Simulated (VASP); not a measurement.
Here is a VASP 6.6.1 calculation.

Contents of INCAR:

```
SYSTEM = B2C
PREC = Accurate ; ENCUT = 600
EDIFF = 1E-7 ; ISMEAR = 0
SIGMA = 0.2 ; LREAL = .FALSE.
LASPH = .TRUE. ; NELM = 120
ALGO = Normal ; ISIF = 3
LWAVE = .FALSE. ; LCHARG = .FALSE.
GGA = PE ; IBRION = 2
NSW = 36 ; EDIFFG = -0.08
GGA_COMPAT = .FALSE. ; NELMIN = 4
```

Contents of KPOINTS:

```
regular mesh
0
G
  4 4 4
  0 0 0
```

The input POSCAR:

```
B2C
1.0
    3.7135302700      0.0000000000      0.0000000000
    0.0000000000      3.7135302700      0.0000000000
    0.0000000000      0.0000000000      4.1007029900
B C
4 2
Direct
    0.2215295000      0.0000000000      0.5000000000
    0.7784705000      0.0000000000      0.5000000000
    0.0000000000      0.2215295000      0.5000000000
    0.0000000000      0.7784705000      0.5000000000
    0.0000000000      0.5000000000      0.5000000000
    0.5000000000      0.0000000000      0.5000000000
```

Potentials or basis: VASP PAW PBE potentials, release 64 (B, C).

Command:

```console
$ cat potpaw_PBE.64/B/POTCAR potpaw_PBE.64/C/POTCAR > POTCAR
$ mpirun -np 1 vasp_std > vasp.out
```

(1) What does it give for the space group after relaxing (to 0.1 Å)?

(2) Estimate the relaxed cell.

Answers

(1) P4/mmm (No. 123).

(2) a = 5.237 Å, b = 5.237 Å, c = 4.096 Å, α = 90.00°, β = 90.00°, γ = 90.00°.

Run time: the PBE cell relaxation behind this (6 atoms in its input) took 6.3 min (wall time) on one MPI rank of Intel Xeon 8481C. The host was shared with other jobs, which can slow a run.
